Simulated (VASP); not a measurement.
A run of VASP 6.6.1:

File INCAR:

```
SYSTEM = Na
ALGO     = Normal         ! electronic algorithm
EDIFF    = 1E-8           ! SCF threshold, eV
ENCUT    = 400            ! plane-wave cutoff, eV
GGA      = PS             ! functional
GGA_COMPAT= .FALSE.      
ISIF     = 2              ! what is computed and relaxed
ISMEAR   = -1             ! smearing method
LASPH    = .TRUE.         ! aspherical terms in the spheres
LCHARG   = .FALSE.        ! write CHGCAR
LEFG     = .TRUE.       
LREAL    = .FALSE.        ! projectors in reciprocal space
LWAVE    = .FALSE.        ! write WAVECAR
NBANDS   = 14             ! bands
NELM     = 120            ! most SCF steps
PREC     = Accurate       ! precision mode
SIGMA    = 0.05           ! smearing width, eV
```

KPOINTS

```
k-points
0
G
  13 13 7
  0 0 0
```

File POSCAR:

```
Na
1.0
    3.7670009976      0.0000000000      0.0000000000
   -1.8835004988      3.2623185600      0.0000000000
    0.0000000000      0.0000000000      6.3386200000
Na
2
Direct
    0.3333333333      0.6666666667      0.2500000000
    0.6666666667      0.3333333333      0.7500000000
```

Potentials or basis: VASP PAW PBE potentials, release 64 (Na_pv).

Launch:

```sh
$ cat potpaw_PBE.64/Na_pv/POTCAR > POTCAR
$ mpirun -np 1 vasp_std > vasp.out
```

Hardware: 1 thread of Intel Xeon 8481C, with other jobs on the host.

Estimate the wall time of this run.

It took 49 s on 1 thread of Intel Xeon 8481C (shared host), peak memory 0.19 GiB. Counts: scf iterations 13, k points 84.
